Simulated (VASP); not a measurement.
A run of VASP 6.6.1:

Contents of INCAR:

```
PREC = Accurate
ENCUT = 520
EDIFF = 1E-6
ISMEAR = 0
SIGMA = 0.01
LREAL = Auto
LASPH = T
NELM = 200
ALGO = Normal
ISIF = 2
LWAVE = F
LCHARG = F
ISPIN = 2
MAGMOM = 0 0 0 0 0 0 0 0 0 0 0 0 0 0 0 0 0 0 0 0 0 0 0 0.02 0 0.02 0.35 0.02 0.3 0 0.02 0 0.01 0.02 0.09 0 0.01 0.07 0.01
LORBIT = 11
NUPDOWN = 1.0
LMAXMIX = 4
GGA = PE
NELECT = 199.0
NBANDS = 129
GGA_COMPAT = F
```

File KPOINTS:

```
Automatic mesh
0
Gamma
  1 1 1
  0.25 0.25 0.25
```

File POSCAR:

```
Al14WO24
1.0
    2.4039417600      1.3879164200      4.3742070900
   -4.8078835200      2.7758328500      8.7484141900
    0.0000000000     -5.5516656900      8.7484141900
W Al O
1 14 24
Direct
    0.6462433676      0.3347803980      0.3367718790
    0.1549606201      0.0760710225      0.0709786284
    0.3788707847      0.1701815755      0.1694985104
    0.6484668953      0.3252479514      0.8208063894
    0.8587766606      0.4239587336      0.9204092048
    0.1478886435      0.0747771822      0.5747915848
    0.3433498758      0.1667727254      0.6897983473
    0.6387949889      0.8225594863      0.3282076050
    0.8481996146      0.9233499244      0.4282292573
    0.1381495888      0.5716003090      0.0816116692
    0.3302648521      0.6984275239      0.1666937255
    0.6582084593      0.8218881989      0.8212393689
    0.8549484505      0.9247118813      0.9257571083
    0.1586578466      0.5754569286      0.5719604454
    0.3589610078      0.6759094158      0.6791519267
    0.4395132707      0.0295731267      0.3759495606
    0.9429794702      0.1270474443      0.2792639838
    0.0747380270      0.3675136492      0.2113416194
    0.7619369807      0.2215069380      0.0234903804
    0.2861280274      0.2660308508      0.4666271496
    0.5637321511      0.4650504478      0.1263194945
    0.4480182926      0.0235481680      0.8782996458
    0.9459413384      0.1256540977      0.7759310441
    0.0594056267      0.3752872071      0.7160575090
    0.7440760489      0.2105347523      0.5381562677
    0.2561246727      0.2752566959      0.9693052118
    0.5217299244      0.4792082926      0.6389148587
    0.4165607240      0.5424055137      0.3662816071
    0.9504640344      0.6445731649      0.2582132963
    0.0495435485      0.8856355642      0.2206385497
    0.7483774442      0.7201989294      0.0291739232
    0.2446645704      0.7799992749      0.4730562490
    0.5583021709      0.9731462267      0.1244482692
    0.4451233797      0.5277599557      0.8796552400
    0.9433177717      0.6225212852      0.7805555769
    0.0568715532      0.8743954283      0.7229465207
    0.7543127903      0.7216021532      0.5261601965
    0.2557143113      0.7785883018      0.9678890593
    0.5545603121      0.9685933648      0.6277500278
```

Potentials or basis: VASP PAW PBE potentials, release 64 (W_sv, Al, O).

The run is started by

```bash
$ cat potpaw_PBE.64/W_sv/POTCAR potpaw_PBE.64/Al/POTCAR potpaw_PBE.64/O/POTCAR > POTCAR
$ mpirun -np 1 vasp_std > vasp.out
```

Hardware: 1 thread of Intel(R) Xeon(R) Platinum 8488C (Sapphire Rapids) (shared host).

Q: How long does it take, and how much memory?

A: It took 4.5 min on 1 thread of Intel(R) Xeon(R) Platinum 8488C (Sapphire Rapids), on a shared host, peak memory 0.77 GiB. Counts: scf iterations 19, k points 1.
